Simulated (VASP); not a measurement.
Crystal: TiO2.

```
Ti O
1.0
    -1.89210    1.89210    4.75730
     1.89210   -1.89210    4.75730
     1.89210    1.89210   -4.75730
Ti O
2 4
Direct
  0.75000 0.25000 0.50000
  0.00000 0.00000 0.00000
  0.79190 0.79190 0.00000
  0.54190 0.04190 0.50000
  0.95810 0.45810 0.50000
  0.20810 0.20810 0.00000
```

* Program: VASP 6.6.1
* Task: relaxation of cell and atoms
* Functional: PBE
* Potentials or basis: VASP PAW PBE potentials, release 64 (Ti_sv, O)
* Cutoff: 600 eV
* k mesh: 10 × 10 × 10
* Occupations: fermi-dirac, width 0.05 eV
* Spin: no spin polarisation

At the start: pressure 5.7 GPa; volume 11.35 Å³/atom.

Q: Where does the relaxation end?

A: Over 10 steps the energy falls by 5.7 meV/atom and the volume is 11.69 Å³/atom (+3.0 %); space group I4_1/amd (No. 141, to 0.1 Å) before and after.

Step by step:
```tsv
step	energy change (eV)	largest force (eV/Å)	pressure (GPa)	volume (Å³)
1	0.0000	0.1231	5.69	68.13
2	0.0193	0.3205	-6.32	72.18
3	-0.0307	0.0862	0.04	69.86
4	-0.0307	0.0821	0.11	69.83
5	-0.0317	0.0438	0.12	69.91
6	-0.0323	0.0071	0.05	70.01
7	-0.0330	0.0001	-0.08	70.08
8	-0.0339	0.0215	-0.45	70.27
9	-0.0341	0.0026	0.30	70.06
10	-0.0342	0.0066	0.03	70.14
```

Final structure:
```yaml
crystal:
  lattice:
    - [-1.90085, 1.90085, 4.85288]
    - [1.90085, -1.90085, 4.85288]
    - [1.90085, 1.90085, -4.85288]
  atoms:
    - { symbol: Ti, position: [0.75000, 0.25000, 0.50000] }
    - { symbol: Ti, position: [0.00000, 0.00000, 0.00000] }
    - { symbol: O, position: [0.79343, 0.79343, 0.00000] }
    - { symbol: O, position: [0.54343, 0.04343, 0.50000] }
    - { symbol: O, position: [0.95657, 0.45657, 0.50000] }
    - { symbol: O, position: [0.20657, 0.20657, 0.00000] }
```

Cost: the PBE cell relaxation behind this (6 atoms in its input) took 31 min of wall time on one MPI rank of Intel Xeon Platinum 8488C (Sapphire Rapids). Launch command: `mpirun -np 1 vasp_std > vasp.out`. The host was shared, so the time is rough.
